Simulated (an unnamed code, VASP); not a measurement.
# TiSO: VASP beside the unnamed code

```xyz
3
Lattice="3.1668 0.0000 0.0000 -1.5834 2.7425 0.0000 0.0000 0.0000 29.5360" Properties=species:S:1:pos:R:3 pbc="T T T"
Ti    0.0000    0.0000    9.2628
O     0.0000    1.8283   10.0483
S     1.5834    0.9142    7.6889
```

Alike in both runs: task single point; functional HSE06; k mesh 6 × 6 × 1; no spin polarisation.

|  | VASP | unnamed code |
| --- | --- | --- |
| version | VASP 6.6.1 | unnamed code |
| potentials or method | VASP PAW PBE potentials, release 64 (Ti_sv, O, S) | plane waves, PAW |
| plane-wave cutoff (eV) | 520 | 420 |
| occupations | gaussian, width 0.01 eV | fixed |
| valence electrons in the cell | 24 | 24 |

|  | VASP | unnamed code | unnamed code less VASP |
| --- | --- | --- | --- |
| gap on the k mesh at the Fermi level (eV) | 1.43 | 1.44 | +0.010 |
| rms of the force components (eV/Å) | 0.133 | 0.128 | -0.0051 |

Atom by atom the forces differ by 0.017 eV/Å (rms over components). The unnamed code's warnings: stress exchange threshold loose, stress scf threshold loose, xc potential rough in thin density.

Cost of the runs:

|  | VASP | unnamed code |
| --- | --- | --- |
| wall time | not given | 79 s |
| run on | 1 core | 4 threads |
| processor | Intel Xeon Platinum 8375C (Ice Lake) | Arm Neoverse V2 |
| launch command | `mpirun -np 1 vasp_std > vasp.out` | `dft run input.yaml --threads 4 --pin off --max-ram 5529MiB --backend cpu --events-out ev --progress --plain --runs-dir out` |

Each run was timed once on a shared host, so it is rough. A time includes anything else that the run computed. The unnamed code was a development build. These times show the scale of the cost.
